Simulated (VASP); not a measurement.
Be2SeO4:

```xyz
7
Lattice="4.9189 0.0000 0.0000 -2.4594 4.2599 0.0000 0.0000 0.0000 3.9150" Properties=species:S:1:pos:R:3 pbc="T T T"
Be    0.0000    2.8399    0.0000
Be    2.4594    1.4200    0.0000
Se    0.0000    0.0000    0.0000
O     2.4594    0.0000    1.9575
O    -1.2297    2.1299    1.9575
O     1.2297    2.1299    1.9575
O     0.0000    0.0000    1.9575
```

The cell was generated, and may not be a known phase.

| Property | Result |
| --- | --- |
| Program | VASP 6.6.1 |
| Task | relaxation of cell and atoms |
| Functional | PBE |
| Potentials or basis | VASP PAW PBE potentials, release 64 (Be, Se, O) |
| Cutoff | 600 eV |
| k mesh | 3 × 3 × 3 |
| Occupations | gaussian, width 0.15 eV |
| Spin | no spin polarisation |

At the start: pressure -18.1 GPa; volume 11.72 Å³/atom.

Question: Where does the relaxation end?

Answer: Over 11 steps the energy falls by 311.3 meV/atom and the volume is 10.85 Å³/atom (-7.5 %); space group P6/mmm (No. 191, to 0.1 Å) before and after.

The path:
```
step  energy change (eV)  largest force (eV/Å)  pressure (GPa)  volume (Å³)
   1              0.0000                0.0000          -18.08        82.03
   2             -1.4042                0.0000            4.06        67.16
   3             -1.4065                0.0000            5.04        66.78
   4             -1.7747                0.0000            9.12        67.49
   5              0.9923                0.0000           34.90        68.28
   6             -1.8869                0.0000           11.26        67.72
   7             -1.8979                0.0000           13.25        67.87
   8             -2.0414                0.0000            8.87        71.20
   9             -2.0585                0.0000            6.81        73.21
  10             -2.1775                0.0000            0.63        75.60
  11             -2.1790                0.0000           -0.10        75.92
```

Final structure:
```
CELL_PARAMETERS angstrom
5.16687 0.00000 0.00000
-2.58343 4.47464 0.00000
0.00000 0.00000 3.28365
ATOMIC_POSITIONS crystal
Be 0.33333 0.66667 0.00000
Be 0.66667 0.33333 0.00000
Se 0.00000 0.00000 0.00000
O 0.50000 0.00000 0.50000
O 0.00000 0.50000 0.50000
O 0.50000 0.50000 0.50000
O 0.00000 0.00000 0.50000
```

Caveat: the k points lie up to 0.64 Å⁻¹ apart in the final cell; a cell axis changed by over 15 % at a fixed basis, so the end point is rough.

Timing: the PBE cell relaxation behind this (7 atoms in its input) took 2.3 min of wall time on one MPI rank of Intel Xeon (Emerald Rapids). Launch command: `mpirun -np 1 vasp_std > vasp.out`. The host was shared, so the time is rough.
